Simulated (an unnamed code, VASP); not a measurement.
## Two plane-wave programs on K2LuB2O6

```
CELL_PARAMETERS angstrom
2.92054 4.89031 -0.02826
-2.68528 4.75448 0.06345
-0.17980 -3.19248 6.18652
ATOMIC_POSITIONS crystal
Lu 0.98094 0.01574 0.97408
K 0.19008 0.21722 0.62106
K 0.80322 0.79492 0.38400
B 0.42724 0.39484 0.21176
B 0.57279 0.55649 0.76950
O 0.25575 0.27005 0.21466
O 0.72328 0.23992 0.20534
O 0.25884 0.69973 0.21255
O 0.34161 0.73115 0.76865
O 0.71851 0.76906 0.78740
O 0.74030 0.26622 0.76001
```

Alike in both runs: task single point; functional r2SCAN; k mesh 4 × 4 × 3; no spin polarisation.

|  | VASP | unnamed code |
| --- | --- | --- |
| version | VASP 6.6.1 | unnamed code |
| potentials or method | VASP PAW PBE potentials, release 64 (Lu, K_sv, B, O) | PAW plane waves |
| plane-wave cutoff (eV) | 520 | 500 |
| occupations | methfessel-paxton of order 1, width 0.2695 eV | cold, width 0.2695 eV |
| valence electrons in the cell | 85 | 85 |

```csv
,VASP,unnamed code,unnamed code less VASP
pressure (GPa),-4.9,-5.4,-0.50
"traceless stress, the component that is largest in VASP (GPa)",-5.67,-5.90,-0.236
rms of the force components (eV/Å),2.968,2.997,+0.0288
```

VASP's potentials were made for PBE, not for r2SCAN. Atom by atom the forces differ by 0.083 eV/Å (rms over components).

Neither program's run includes spin-orbit coupling.
